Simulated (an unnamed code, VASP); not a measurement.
## BAs in VASP and in the unnamed code

Contents of POSCAR:

```
BAs
1.0
    0.0000000000      2.3885000000      2.3885000000
    2.3885000000      0.0000000000      2.3885000000
    2.3885000000      2.3885000000      0.0000000000
B As
1 1
Direct
    0.0000000000      0.0000000000      0.0000000000
    0.2500000000      0.2500000000      0.2500000000
```

INCAR.step1

```
SYSTEM = BAs
  PREC = Accurate
  ENCUT = 600
  ISMEAR = -1
  SIGMA = 0.02
  LREAL = .FALSE.
  LASPH = .TRUE.
  NELM = 100
  GGA = PE
  ALGO = Normal
  EDIFF = 1E-4
  LWAVE = .TRUE.
  LCHARG = .FALSE.
```

File INCAR.step2:

```
SYSTEM = BAs
  PREC = Accurate
  ENCUT = 600
  EDIFF = 1E-6
  ISMEAR = -1
  SIGMA = 0.02
  LREAL = .FALSE.
  LASPH = .TRUE.
  NELM = 100
  ALGO = Normal
  ISIF = 3
  LWAVE = .FALSE.
  LCHARG = .FALSE.
  METAGGA = R2SCAN
  LMIXTAU = .TRUE.
  IBRION = 2
  NSW = 80
  EDIFFG = -0.01
  ISTART = 1
```

File KPOINTS:

```
regular mesh
0
G
  10 10 10
  0 0 0
```

Input for the unnamed code:

```yaml
crystal:
  lattice:
    - [0.0, 2.3885, 2.3885]
    - [2.3885, 0.0, 2.3885]
    - [2.3885, 2.3885, 0.0]
  atoms:
    - { symbol: B, position: [0.0, 0.0, 0.0] }
    - { symbol: As, position: [0.25, 0.25, 0.25] }
  symmetry: { tolerance: 0.0003 }
hamiltonian:
  xc: r2scan
  pseudopotentials: { kind: paw, paw: { folder: soft_1 } }
basis:
  ecutwfc: 500
magnetization:
  spin_polarized: false
scf:
  occupations: { method: fermi_dirac, width: 0.02 }
kpoints:
  mp_grid: { grid: [10, 10, 10], shift: [0, 0, 0] }
output:
  forces: true
  stress: true
  eigenvalues: true
relax:
  max_steps: 60
  cell: {}
```

Alike in both runs: task relaxation of cell and atoms; functional r2SCAN; k mesh 10 × 10 × 10; occupations fermi-dirac, width 0.02 eV; no spin polarisation.

|  | VASP | unnamed code |
| --- | --- | --- |
| version | VASP 6.6.1 | unnamed code |
| potentials or method | VASP PAW PBE potentials, release 64 (B, As) | PAW plane waves |
| plane-wave cutoff (eV) | 600 | 500 |
| valence electrons in the cell | 8 | 18 |

|  | VASP | unnamed code | unnamed code less VASP |
| --- | --- | --- | --- |
| gap on the k mesh at the Fermi level, each at its own relaxed structure (eV) | 1.38 | 1.37 | -0.003 |
| relaxed volume (Å³/atom) | 13.71 | 13.67 | -0.033 |
| relaxed length of the cell vector where the two differ most in proportion (Å) | 3.384 | 3.382 | -0.0027 |

VASP's potentials were made for PBE, not for r2SCAN. VASP's potentials hold 8 valence electrons a cell and the unnamed code's 18, so a difference there can come from the potentials and not from the codes.

How long it took:

- unnamed code: 10 s of wall time on 2 threads of an Arm Neoverse V1, started by `dft run input.yaml --threads 2 --pin off --max-ram 5632MiB --backend cpu --events-out ev --progress --plain --runs-dir out`.

Each time is that of a single run on a shared host, so it is rough. The unnamed code's time covers its whole relaxation, of 4 steps. The unnamed code was a development build.
